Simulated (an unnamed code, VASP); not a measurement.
One calculation of ZrO2, two programs

```xyz
3
Lattice="0.0000 2.6211 2.5065 2.6211 0.0000 2.5065 2.6211 2.6211 0.0000" Properties=species:S:1:pos:R:3 pbc="T T T"
Zr    0.0000    0.0000    0.0000
O     1.3105    1.3105    1.2533
O     3.9316    3.9316    3.7598
```

Change from the starting cell: strain +0.030 along x and y, -0.015 along z, atoms carried along.

Alike in both runs: task single point; functional r2SCAN; k mesh 8 × 8 × 8; occupations gaussian, width 0.05 eV; no spin polarisation.

|  | VASP | unnamed code |
| --- | --- | --- |
| version | VASP 6.6.1 | unnamed code |
| potentials or method | VASP PAW PBE potentials, release 64 (Zr_sv, O), cutoff 660 eV | scalar-relativistic, plane waves, PAW |
| valence electrons in the cell | 24 | 24 |

|  | VASP | unnamed code | unnamed code less VASP |
| --- | --- | --- | --- |
| gap on the k mesh at the Fermi level (eV) | 3.20 | 3.21 | +0.011 |
| least direct gap on the mesh (eV) | 3.68 | 3.69 | +0.011 |
| pressure (GPa) | -10.3 | -10.2 | +0.04 |
| traceless stress, the component that is largest in VASP (GPa) | 12.89 | 12.90 | +0.014 |

VASP's potentials were made for PBE, not for r2SCAN.

Run times:

- unnamed code: 5.2 s of wall time on 2 threads of an Intel Xeon at 2.5 GHz (Skylake/Cascade Lake), started by `dft run input.yaml --threads 2 --pin off --max-ram 5120MiB --backend cpu --events-out ev --progress --plain --runs-dir out`.

Each time is that of a single run on a shared host, so it is rough. A time includes anything else that the run computed. The unnamed code was a development build.
